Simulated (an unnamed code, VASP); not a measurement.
## Two plane-wave programs on CsCl

File INCAR:

```
PREC = Accurate
ENCUT = 500
EDIFF = 1E-6
ISMEAR = -1
SIGMA = 0.02
LREAL = F
LASPH = T
NELM = 120
ALGO = Normal
ISIF = 2
LWAVE = F
LCHARG = T
GGA = PE
LELF = T
LVHAR = T
NBANDS = 15
GGA_COMPAT = F
```

The input KPOINTS:

```
Automatic mesh
0
Gamma
  6 6 6
```

POSCAR

```
CsCl
1.0
    0.0000000000      3.6173142679      3.5020953315
    3.6173142679      0.0000000000      3.5020953315
    3.6173142679      3.6173142679      0.0000000000
Cs Cl
1 1
Direct
    0.0000000000      0.0000000000      0.0000000000
    0.5000000000      0.5000000000      0.5000000000
```

Input for the unnamed code:

```yaml
crystal:
  lattice:
    - [0.0, 3.6173142679, 3.5020953315]
    - [3.6173142679, 0.0, 3.5020953315]
    - [3.6173142679, 3.6173142679, 0.0]
  atoms:
    - { symbol: Cs, position: [0.0, 0.0, 0.0] }
    - { symbol: Cl, position: [0.5, 0.5, 0.5] }
kpoints:
  mp_grid: { grid: [6, 6, 6] }
  band_path:
    path:
      - [0.0, 0.0, 0.0]
      - [0.5, 0.0, 0.5]
      - [0.625, 0.25, 0.625]
      - [0.375, 0.375, 0.75]
      - [0.5, 0.5, 0.5]
      - [0.5, 0.25, 0.75]
      - [0.0, 0.5, 0.5]
    npoints: 1
hamiltonian:
  xc: pbe
scf:
  occupations: { method: fermi_dirac, width: 0.02 }
  n_extra_bands: 4
output:
  forces: true
  stress: true
  eigenvalues: true
  write_density: true
  write_potential: true
  elf: true
  volumetric_format: npy
```

Change from the starting cell: biaxial_xy strain +3.3%.

Alike in both runs: task single point; functional PBE; k mesh 6 × 6 × 6; occupations fermi-dirac, width 0.02 eV; no spin polarisation.

```csv
,VASP,unnamed code
version,VASP 6.6.1,unnamed code
potentials or method,"VASP PAW PBE potentials, release 64 (Cs_sv, Cl)","plane waves, PAW"
plane-wave cutoff (eV),500,420
valence electrons in the cell,16,16
```

The unnamed code gave:

- gap on the k mesh at the Fermi level (eV): 4.71
- pressure (GPa): -0.3
- traceless stress, the component that is largest in VASP (GPa): 0.41

Which values does VASP return?

gap on the k mesh at the Fermi level (eV): 4.70; pressure (GPa): -0.3; traceless stress, the component that is largest in VASP (GPa): 0.42.

The functional is the same, so the differences come from potentials, cutoffs and numerics.

Spin-orbit coupling is off throughout.

How long it took:

- unnamed code: 1 s of wall time on 4 threads of an Arm Neoverse V1, started by `dft run input.yaml --threads 4 --pin off --max-ram 5529MiB --backend cpu --events-out ev --progress --plain --runs-dir out`.

Each time is that of a single run on a shared host, so it is rough. A time includes anything else that the run computed. The unnamed code was a development build.
